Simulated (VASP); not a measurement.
Runs of VASP 6.6.1 on NaLiCl2. The structure is trigonal, space group R-3m (No. 166). The conventional cell has a = 3.783 Å, b = 3.783 Å, c = 18.743 Å, α = 90.00°, β = 90.00°, γ = 120.00°. Li (site symmetry -3m) has 6 Cl at 2.61 Å within 3.4 Å. Na (site symmetry -3m) has 6 Cl at 2.76 Å within 3.6 Å. Within 3.4 Å of Cl (site symmetry 3m) lie 3 Li at 2.61 Å and 3 Na at 2.76 Å. 

```tsv
level	smearing	gap on the mesh (eV)	pressure (GPa)	largest force (eV/Å)
PBE	methfessel-paxton 0.5 eV	(a)	(b)	0.07
PBE	methfessel-paxton 0.001 eV	5.60	1.0	0.07
PBE	methfessel-paxton 0.2 eV	5.60	0.9	0.07
PBE+D3(BJ)	gaussian 0.01 eV	5.60	-0.9	0.08
```

Alike in all rows: task single point; potentials or basis VASP PAW PBE potentials, release 64 (Li_sv, Na_pv, Cl); no spin polarisation; cell as given; k mesh 6 × 6 × 6; cutoff (eV) 750.

Question: Fill in the values left out.

Answer: (a) 5.61; (b) 0.8.

A k mesh can miss the band edges.

Wall times with 4 atoms in the input: PBE single point (3 runs), 4 to 4.1 min each; PBE+D3(BJ) single point, 4.1 min. They ran on one MPI rank of AMD EPYC (Zen 3). Launch command: `mpirun -np 1 vasp_std > vasp.out`. This isn't a like-for-like benchmark. The hosts were shared, so the times are rough.
